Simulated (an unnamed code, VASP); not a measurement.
## Two plane-wave programs on Sc4Mo

File INCAR:

```
SYSTEM = Sc4Mo
  ALGO = Fast
  EDIFF = 1E-6
  EDIFFG = -0.04
  ENCUT = 600
  GGA = PE
  IBRION = 2
  ISIF = 3
  ISMEAR = 0
  LASPH = .TRUE.
  LCHARG = .FALSE.
  LREAL = .FALSE.
  LWAVE = .FALSE.
  NELM = 100
  NSW = 90
  PREC = Accurate
  SIGMA = 0.1
```

KPOINTS

```
k-points
0
G
  4 4 4
  0 0 0
```

POSCAR

```
Sc4Mo
1.0
    4.4089228100      0.0000000000      0.0000000000
    0.0000000000      4.4089228100      0.0000000000
    0.0000000000      0.0000000000      4.4089228100
Sc Mo
4 1
Direct
    0.5000000000      0.5000000000      0.5000000000
    0.0000000000      0.5000000000      0.5000000000
    0.5000000000      0.0000000000      0.5000000000
    0.5000000000      0.5000000000      0.0000000000
    0.0000000000      0.0000000000      0.0000000000
```

Input for the unnamed code:

```yaml
crystal:
  lattice:
    - [4.40892281, 0.0, 0.0]
    - [0.0, 4.40892281, 0.0]
    - [0.0, 0.0, 4.40892281]
  atoms:
    - { symbol: Sc, position: [0.5, 0.5, 0.5] }
    - { symbol: Sc, position: [0.0, 0.5, 0.5] }
    - { symbol: Sc, position: [0.5, 0.0, 0.5] }
    - { symbol: Sc, position: [0.5, 0.5, 0.0] }
    - { symbol: Mo, position: [0.0, 0.0, 0.0] }
basis:
  ecutwfc: 420
kpoints:
  mp_grid: { grid: [4, 4, 4] }
hamiltonian:
  xc: pbe
scf:
  occupations: { method: gaussian, width: 0.1 }
  lower_state_search: "off"
output:
  forces: true
  stress: true
  eigenvalues: true
relax:
  adjacent_minimum: "off"
  f_tol: 0.04
  max_steps: 70
  cell: { stress_tol: 0.4 }
```

Change from the starting cell: species swapped into the Mn4N type (Pm-3m, No. 221).

Alike in both runs: task relaxation of cell and atoms; functional PBE; k mesh 4 × 4 × 4; occupations gaussian, width 0.1 eV; no spin polarisation.

```csv
,VASP,unnamed code
version,VASP 6.6.1,unnamed code
potentials or method,"VASP PAW PBE potentials, release 64 (Sc_sv, Mo_sv), cutoff 600 eV","scalar-relativistic, plane waves, PAW"
valence electrons in the cell,58,58
```

VASP gave:

* gap on the k mesh at the Fermi level, each at its own relaxed structure (eV): none
* relaxed volume (Å³/atom): 22.56
* relaxed cell length with the largest relative difference (Å): 4.832

**Question.** Estimate the unnamed code's values.

**Answer.** gap on the k mesh at the Fermi level, each at its own relaxed structure (eV): none; relaxed volume (Å³/atom): 22.23; relaxed cell length with the largest relative difference (Å): 4.808.

A gap of «none» marks a metal or a gap that the smearing closes.

Noted on VASP's run: the volume moved by over 15 %.

Cost of the runs:

- unnamed code: 12 s of wall time on 1 thread of an Intel Xeon Platinum 8488C (Sapphire Rapids), started by `dft run input.yaml --threads 1 --pin off --max-ram 2560MiB --backend cpu --events-out ev --progress --plain --runs-dir out`.

Each run was timed once on a host shared with other jobs, which can slow it. The unnamed code's time covers its whole relaxation, of 5 steps. The unnamed code was a development build.
